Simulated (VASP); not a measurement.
# Ta12H in VASP: single point with PBE

Aim: the single point of Ta12H with PBE.

Program: VASP 6.6.1. These are calculated values, not measurements. Logs are shortened: lines on timing, memory, paths and dates and some standing lists are left out, and cuts for length are marked.

### 1 The cell of the first run

The cell holds a slab with vacuum, 13 atoms: a = 5.749 Å, b = 5.749 Å, c = 20.027 Å, α = 90.00°, β = 90.00°, γ = 109.47°.

### 2 Single point, PBE

INCAR reads:

```
SYSTEM = Ta12H
ALGO = Normal ; DIPOL = 0.5 0.5 0.329
EDIFF = 1E-6 ; ENCUT = 520
GGA = PE ; IDIPOL = 3
ISIF = 2 ; ISMEAR = 0
LASPH = .True. ; LCHARG = .False.
LDIPOL = .True. ; LREAL = .False.
LWAVE = .False. ; NBANDS = 78
NELM = 100 ; PREC = Accurate
SIGMA = 0.1
```

KPOINTS reads:

```
k-points
0
Gamma
  5 5 1
  0 0 0
```

POSCAR reads:

```
Ta12H
1.0
    5.7486197044      0.0000000000      0.0000000000
   -1.9162065681      5.4198506339      0.0000000000
    0.0000000000      0.0000000000     20.0266897310
Ta H
12 1
Direct
    0.2500000000      0.2500000000      0.1997334584
    0.2500000000      0.7500000000      0.1997334584
    0.7500000000      0.2500000000      0.1997334584
    0.7500000000      0.7500000000      0.1997334584
    0.0000000000      0.0000000000      0.3127671385
    0.0000000000      0.5000000000      0.3127671385
    0.5000000000      0.0000000000      0.3127671385
    0.5000000000      0.5000000000      0.3127671385
    0.2500000000      0.2500000000      0.4257663071
    0.2500000000      0.7500000000      0.4257663071
    0.7500000000      0.2500000000      0.4257663071
    0.7500000000      0.7500000000      0.4257663071
    0.2500000000      0.2500000000      0.5181906859
```

Potentials or basis: VASP PAW PBE potentials, release 64 (Ta_pv, H).

Launch:

```sh
$ cat potpaw_PBE.64/Ta_pv/POTCAR potpaw_PBE.64/H/POTCAR > POTCAR
$ mpirun -np 1 vasp_std > vasp.out
```

OUTCAR:

```text
SYSTEM = Ta12H
   EDIFF = 1E-6
   ENCUT = 520
   GGA = PE
   ISIF = 2
   ISMEAR = 0
   LASPH = .True.
   LREAL = .False.
   NELM = 100
   PREC = Accurate

 ion  position               nearest neighbor table
   1  0.250  0.250  0.200-   5 2.81   8 2.81   2 2.87   2 2.87   3 2.87   3 2.87   7 3.26   6 3.26
                             4 3.32   4 3.32
   2  0.250  0.750  0.200-   6 2.81   7 2.81   1 2.87   1 2.87   4 2.87   4 2.87   5 3.26   8 3.26
                             3 3.32   3 3.32
   3  0.750  0.250  0.200-   6 2.81   7 2.81   4 2.87   4 2.87   1 2.87   1 2.87   5 3.26   8 3.26
                             2 3.32   2 3.32
   4  0.750  0.750  0.200-   5 2.81   8 2.81   3 2.87   3 2.87   2 2.87   2 2.87   7 3.26   6 3.26
                             1 3.32   1 3.32
   5  0.000  0.000  0.313-   9 2.81  12 2.81   1 2.81   4 2.81   6 2.87   6 2.87   7 2.87   7 2.87
                            11 3.26  10 3.26   3 3.26   2 3.26   8 3.32   8 3.32
   6  0.000  0.500  0.313-  10 2.81  11 2.81   2 2.81   3 2.81   5 2.87   5 2.87   8 2.87   8 2.87
                             9 3.26  12 3.26   1 3.26   4 3.26   7 3.32   7 3.32
   7  0.500  0.000  0.313-  10 2.81  11 2.81   2 2.81   3 2.81   8 2.87   8 2.87   5 2.87   5 2.87
                             9 3.26  12 3.26   1 3.26   4 3.26   6 3.32   6 3.32
   8  0.500  0.500  0.313-   9 2.81  12 2.81   1 2.81   4 2.81   7 2.87   7 2.87   6 2.87   6 2.87
                            11 3.26  10 3.26   3 3.26   2 3.26   5 3.32   5 3.32
   9  0.250  0.250  0.426-  13 1.85   8 2.81   5 2.81  10 2.87  10 2.87  11 2.87  11 2.87   6 3.26
                             7 3.26  12 3.32  12 3.32
  10  0.250  0.750  0.426-   6 2.81   7 2.81   9 2.87   9 2.87  12 2.87  12 2.87   5 3.26   8 3.26
                            11 3.32  11 3.32
  11  0.750  0.250  0.426-   6 2.81   7 2.81  12 2.87  12 2.87   9 2.87   9 2.87   5 3.26   8 3.26
                            10 3.32  10 3.32
  12  0.750  0.750  0.426-   5 2.81   8 2.81  11 2.87  11 2.87  10 2.87  10 2.87   7 3.26   6 3.26
                             9 3.32   9 3.32
  13  0.250  0.250  0.518-   9 1.85

  LATTYP: Found a base centered orthorhombic cell.
 ALAT       =     6.6379342676
 B/A-ratio  =     1.4142135624
 C/A-ratio  =     3.0170063341

  Lattice vectors:

 A1 = (   5.7486197044,   0.0000000000,   0.0000000000)
 A2 = (  -1.9162065681,   5.4198506339,   0.0000000000)
 A3 = (   0.0000000000,   0.0000000000,  20.0266897310)

Analysis of symmetry for initial positions (statically):
=====================================================================
 Subroutine PRICEL returns:
 Original cell was already a primitive cell.

 Routine SETGRP: Setting up the symmetry group for a
 base centered orthorhombic supercell.

 Subroutine GETGRP returns: Found  4 space group operations
 (whereof  2 operations were pure point group operations)
 out of a pool of  8 trial point group operations.

The static configuration has the point symmetry C_1h.
 The point group associated with its full space group is C_2v.

Analysis of symmetry for dynamics (positions and initial velocities):
=====================================================================
 Subroutine PRICEL returns:
 Original cell was already a primitive cell.

 Routine SETGRP: Setting up the symmetry group for a
 base centered orthorhombic supercell.

 Subroutine GETGRP returns: Found  4 space group operations
 (whereof  2 operations were pure point group operations)
 out of a pool of  8 trial point group operations.

The dynamic configuration has the point symmetry C_1h.
 The point group associated with its full space group is C_2v.

 Subroutine INISYM returns: Found  4 space group operations
 (whereof  2 operations are pure point group operations),
 and found     1 'primitive' translations

----------------------------------------------------------------------------------------

                                     Primitive cell

  volume of cell :     623.9648

  direct lattice vectors                    reciprocal lattice vectors
     5.748619704  0.000000000  0.000000000     0.173954802  0.061502310  0.000000000
    -1.916206568  5.419850634  0.000000000     0.000000000  0.184506930  0.000000000
     0.000000000  0.000000000 20.026689731     0.000000000  0.000000000  0.049933365

  length of vectors
     5.748619704  5.748619704 20.026689731     0.184506930  0.184506930  0.049933365

  position of ions in fractional coordinates (direct lattice)
     0.250000000  0.250000000  0.199733458
     0.250000000  0.750000000  0.199733458
     0.750000000  0.250000000  0.199733458
     0.750000000  0.750000000  0.199733458
     0.000000000  0.000000000  0.312767138
     1.000000000  0.500000000  0.312767138
     0.500000000  0.000000000  0.312767138
     0.500000000  0.500000000  0.312767138
     0.250000000  0.250000000  0.425766307
     0.250000000  0.750000000  0.425766307
     0.750000000  0.250000000  0.425766307
     0.750000000  0.750000000  0.425766307
     0.250000000  0.250000000  0.518190686

  ion indices of the primitive-cell ions
   primitive index   ion index
                 1           1
                 2           2
                 3           3
                 4           4
                 5           5
                 6           6
                 7           7
                 8           8
                 9           9
                10          10
                11          11
                12          12
                13          13

----------------------------------------------------------------------------------------

 KPOINTS: k-points

Automatic generation of k-mesh.
 Grid dimensions read from file:
 generate k-points for:    5    5    1

 Generating k-lattice:

  Cartesian coordinates                     Fractional coordinates (reciprocal lattice)
     0.034790960  0.012300462  0.000000000     0.200000000 -0.000000000  0.000000000
     0.000000000  0.036901386  0.000000000     0.000000000  0.200000000  0.000000000
     0.000000000  0.000000000  0.049933365     0.000000000  0.000000000  1.000000000

  Length of vectors
     0.036901386  0.036901386  0.049933365

  Shift w.r.t. Gamma in fractional coordinates (k-lattice)
     0.000000000  0.000000000  0.000000000

 Subroutine IBZKPT returns following result:
 ===========================================

 Found      9 irreducible k-points:

 Following reciprocal coordinates:
            Coordinates               Weight
  0.000000  0.000000  0.000000      1.000000
  0.200000  0.000000  0.000000      4.000000
  0.400000  0.000000  0.000000      4.000000
  0.200000  0.200000  0.000000      2.000000
  0.400000  0.200000  0.000000      4.000000
 -0.400000  0.200000  0.000000      4.000000
 -0.200000  0.200000  0.000000      2.000000
  0.400000  0.400000  0.000000      2.000000
 -0.400000  0.400000  0.000000      2.000000
   k-points           NKPTS =      9   k-points in BZ     NKDIM =      9   number of bands    NBANDS=     78
   number of dos      NEDOS =    301   number of ions     NIONS =     13
   total plane-waves  NPLWV = 345600
   dimension x,y,z NGX =    48 NGY =   48 NGZ =  150
   dimension x,y,z NGXF=    96 NGYF=   96 NGZF=  300
   ions per type =              12   1
   NGX,Y,Z   is equivalent  to a cutoff of  13.88, 13.88, 12.45 a.u.
   NGXF,Y,Z  is equivalent  to a cutoff of  27.76, 27.76, 24.90 a.u.
 SYSTEM =  Ta12H
   PREC   = accura    normal or accurate (medium, high low for compatibility)
   ISTART =      0    job   : 0-new  1-cont  2-samecut
   ICHARG =      2    charge: 1-file 2-atom 10-const
   ISPIN  =      1    spin polarized calculation?
   LNONCOLLINEAR =      F non collinear calculations
   LSORBIT =      F    spin-orbit coupling
   LASPH  =      T    aspherical Exc in radial PAW
   ENCUT  =  520.0 eV  38.22 Ry    6.18 a.u.  10.69 10.69 37.24*2*pi/ulx,y,z
   NELM   =    100;   NELMIN=  2; NELMDL= -5     # of ELM steps
   EDIFF  = 0.1E-05   stopping-criterion for ELM
   LREAL  =      F    real-space projection
   EDIFFG = 0.1E-04   stopping-criterion for IOM
   NSW    =      0    number of steps for IOM
   IBRION =     -1    ionic relax: 0-MD 1-quasi-New 2-CG
   NFREE  =      0    steps in history (QN), initial steepest desc. (CG)
   ISIF   =      2    stress and relaxation
   ISYM   =      2    0-nonsym 1-usesym 2-fastsym
   POTIM  = 0.5000    time-step for ionic-motion
   TEBEG  =    0.0;   TEEND  =   0.0 temperature during run
   PSTRESS=    0.0 pullay stress
   NELECT =     133.0000    total number of electrons
   NUPDOWN=      -1.0000    fix difference up-down
   EMIN   =  10.00;   EMAX   =-10.00  energy-range for DOS
   EFERMI =   0.00;   METHOD = LEGACY
   ISMEAR =     0;   SIGMA  =   0.10  broadening in eV -4-tet -1-fermi 0-gaus
   EFERMI_NEDOS =   21; number of points for ismear=-14 and -15
   IALGO  =     38    algorithm
   IMIX   =      4    mixing-type and parameters
     AMIX     =   0.40;   BMIX     =  1.00
     AMIX_MAG =   1.60;   BMIX_MAG =  1.00
  volume/ion in A,a.u.               =      48.00       323.90
  Fermi-wavevector in a.u.,A,eV,Ry     =   0.977925  1.848009 13.011747  0.956336
  Thomas-Fermi vector in A             =   2.108660
   LORBIT       =      0    0 simple, 1 ext, 2 COOP (PROOUT), +10 PAW based schemes
   GGA     = PE    functional components
   LHFCALC =     F    Hartree Fock is set to
   AEXX    =    0.0000 exact exchange contribution
   IVDW    =     0    specifies the selected vdW correction
   LEPSILON=     F    determine dielectric tensor
   LRPA    =     F    only Hartree local field effects (RPA)
 non-spin polarized calculation
 Gauss-broadening in eV      SIGMA  =   0.10
  energy-cutoff  :      520.00
  volume of cell :      623.96
 maximum number of plane-waves:     16835
 NGX is ok and might be reduce to    48

 dipolmoment           0.000000      0.000000     -0.017389 electrons x Angstroem

 number of electron     132.9999987 magnetization

 dipolmoment           0.000000      0.000000      0.029312 electrons x Angstroem

 Free energy of the ion-electron system (eV)
  ---------------------------------------------------
  ext. energy  EPLUGINS =         0.00000000
  ---------------------------------------------------
  free energy    TOTEN  =      -135.68632813 eV

  energy without entropy =     -135.60170679  energy(sigma->0) =     -135.64401746

 E-fermi :  -1.0020     XC(G=0):  -5.4672

 val. band max:       -1.0327285868   @ k =   0.2000   0.2000   0.0000
 cond. band min:      -0.9764682010   @ k =  -0.4000   0.2000   0.0000
 fundamental gap:      0.0562603858
 Fermi energy:        -1.0019956305

 k-point     1 :       0.0000    0.0000    0.0000
  band No.  band energies     occupation
      1     -35.5775      2.00000
      2     -35.5667      2.00000
      3     -35.5594      2.00000
      4     -35.5587      2.00000
      5     -35.5123      2.00000
      6     -35.4778      2.00000
[... 70 lines left out ...]
     77       1.5603      0.00000
     78       1.8273      0.00000

 k-point     2 :       0.2000    0.0000    0.0000
  band No.  band energies     occupation
      1     -35.5503      2.00000
      2     -35.5364      2.00000
      3     -35.5160      2.00000
      4     -35.5114      2.00000
      5     -35.4854      2.00000
      6     -35.4417      2.00000
[... 559 lines left out ...]
 k-point     9 :      -0.4000    0.4000    0.0000
  band No.  band energies     occupation
      1     -35.4776      2.00000
      2     -35.4265      2.00000
      3     -35.3965      2.00000
      4     -35.3833      2.00000
      5     -35.3523      2.00000
      6     -35.3146      2.00000
[... 70 lines left out ...]
     77       0.3330      0.00000
     78       0.4922      0.00000

------------------------ aborting loop because EDIFF is reached ----------------------------------------

 vacuum level on the upper side and lower side of the slab       (xc-potential included)        -0.024        -0.215

  FORCE on cell =-STRESS in cart. coord.  units (eV):
  Direction    XX          YY          ZZ          XY          YZ          ZX
  --------------------------------------------------------------------------------------
  -------------------------------------------------------------------------------------
  Total      -12.5386824    -11.8989117      2.3058521      0.9047724      0.0000000      0.0000000
  in kB      -32.1960370    -30.5532743      5.9208214      2.3232174      0.0000000      0.0000000
  external PRESSURE =     -18.9428300 kB  Pullay stress =       0.0000000 kB

 VOLUME and BASIS-vectors are now :
 -----------------------------------------------------------------------------
  energy-cutoff  :      520.00
  volume of cell :      623.96
      direct lattice vectors                 reciprocal lattice vectors
     5.748619704  0.000000000  0.000000000     0.173954802  0.061502310  0.000000000
    -1.916206568  5.419850634  0.000000000     0.000000000  0.184506930  0.000000000
     0.000000000  0.000000000 20.026689731     0.000000000  0.000000000  0.049933365

 POSITION                                       TOTAL-FORCE (eV/Angst)
 -----------------------------------------------------------------------------------
      0.95810      1.35496      4.00000        -0.000000      0.000000     -0.053969
      0.00000      4.06489      4.00000        -0.000000      0.000000     -0.018844
      3.83241      1.35496      4.00000        -0.000000      0.000000     -0.018844
      2.87431      4.06489      4.00000        -0.000000      0.000000      0.073101
      0.00000      0.00000      6.26369        -0.172499     -0.243950     -0.404876
     -0.95810      2.70993      6.26369         0.010073     -0.007123     -0.107913
      2.87431      0.00000      6.26369        -0.010073      0.007123     -0.107913
      1.91621      2.70993      6.26369         0.172499      0.243950     -0.404876
      0.95810      1.35496      8.52669        -0.000000      0.000000      0.609697
      0.00000      4.06489      8.52669        -0.000000     -0.000000      0.222568
      3.83241      1.35496      8.52669        -0.000000     -0.000000      0.222568
      2.87431      4.06489      8.52669        -0.000000      0.000000     -0.008131
      0.95810      1.35496     10.37764        -0.000000     -0.000000     -0.002568
 -----------------------------------------------------------------------------------
    total drift:                                0.000000      0.000000     -0.000597

  FREE ENERGIE OF THE ION-ELECTRON SYSTEM (eV)
  ---------------------------------------------------
  free  energy   TOTEN  =      -135.6863281271 eV

  energy  without entropy=     -135.6017067851  energy(sigma->0) =     -135.64401746

 vacuum level on the upper side and lower side of the slab         3.845         3.647
```

It took 13 min on 1 thread of Intel Xeon 6975P-C (Granite Rapids), shared host; peak memory 0.88 GiB.

Results:

```
Free energy            : -135.6863 eV
Largest force          : 0.610 eV/Å
Band gap on the k mesh : zero (an odd number of electrons rules out a gap without spin polarisation)
```

Forces on the atoms (eV/Å):
```
Ta   0.000  0.000 -0.054
Ta   0.000  0.000 -0.019
Ta   0.000  0.000 -0.019
Ta   0.000  0.000  0.073
Ta  -0.172 -0.244 -0.405
Ta   0.010 -0.007 -0.108
Ta  -0.010  0.007 -0.108
Ta   0.172  0.244 -0.405
Ta   0.000  0.000  0.610
Ta   0.000  0.000  0.223
Ta   0.000  0.000  0.223
Ta   0.000  0.000 -0.008
H    0.000  0.000 -0.003
```

Levels at points of the mesh, in eV from the Fermi level:
```csv
k point,band 64,band 65,band 66,band 67,band 68,band 69
"(0.00, 0.00, 0.00)",0.25,0.47,0.48,0.54,0.76,0.97
```

Caveat: spin-orbit coupling is left out, which moves the levels of the heavy elements.

The gap in the log of VASP goes by the Fermi energy; the results here count the filled bands.